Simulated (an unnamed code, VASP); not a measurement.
## LiTaO2: VASP beside the unnamed code

```xyz
4
Lattice="1.4373 0.8299 5.4153 -1.4373 0.8299 5.4153 0.0000 -1.6597 5.4153" Properties=species:S:1:pos:R:3 pbc="T T T"
Li    0.0000    0.0000    0.0000
Ta    0.0000    0.0000    8.1229
O     0.0000    0.0000    4.1132
O     0.0000    0.0000   12.1326
```

Change from the starting cell: species swapped into the RbPrS2 type (R-3m, No. 166).

Alike in both runs: task single point; functional PBE; k mesh 6 × 6 × 6; occupations gaussian, width 0.1 eV; collinear spin.

```csv
,VASP,unnamed code
version,VASP 6.6.1,unnamed code
potentials or method,"VASP PAW PBE potentials, release 64 (Li_sv, Ta_pv, O)","scalar-relativistic, plane waves, PAW"
plane-wave cutoff (eV),520,420
valence electrons in the cell,26,28
```

```tsv
	VASP	unnamed code	unnamed code less VASP
gap on the k mesh at the Fermi level (eV)	none	none	-
rms of the force components (eV/Å)	0.032	0.010	-0.0223
net moment per atom (μB)	0.00	0.00	0.000
```

Atom by atom the forces differ by 0.022 eV/Å (rms over components). A gap of «none» marks a metal or a gap that the smearing closes. VASP's potentials hold 26 valence electrons a cell and the unnamed code's 28, so a difference there can come from the potentials and not from the codes. The unnamed code's warnings: seeded moment not kept.

The k mesh is coarse, so the values compare programs but aren't converged. Spin-orbit coupling is off throughout. Noted on VASP's run: the cutoff is under 1.25 times that of the potentials, so the pressure is a little rough.

Run times:

|  | VASP | unnamed code |
| --- | --- | --- |
| wall time | not given | 7.5 s |
| run on | 1 core | 1 thread |
| processor | Intel Xeon Platinum 8275CL (Skylake/Cascade Lake) | Intel Xeon Platinum 8259CL (Skylake/Cascade Lake) |
| launch command | `mpirun -np 1 vasp_std > vasp.out` | `dft run input.yaml --threads 1 --pin off --max-ram 2560MiB --backend cpu --events-out ev --progress --plain --runs-dir out` |

Each run was timed once on a shared host, so it is rough. A run may also have computed things that aren't shown. The unnamed code was a development build. These times show the scale of the cost.
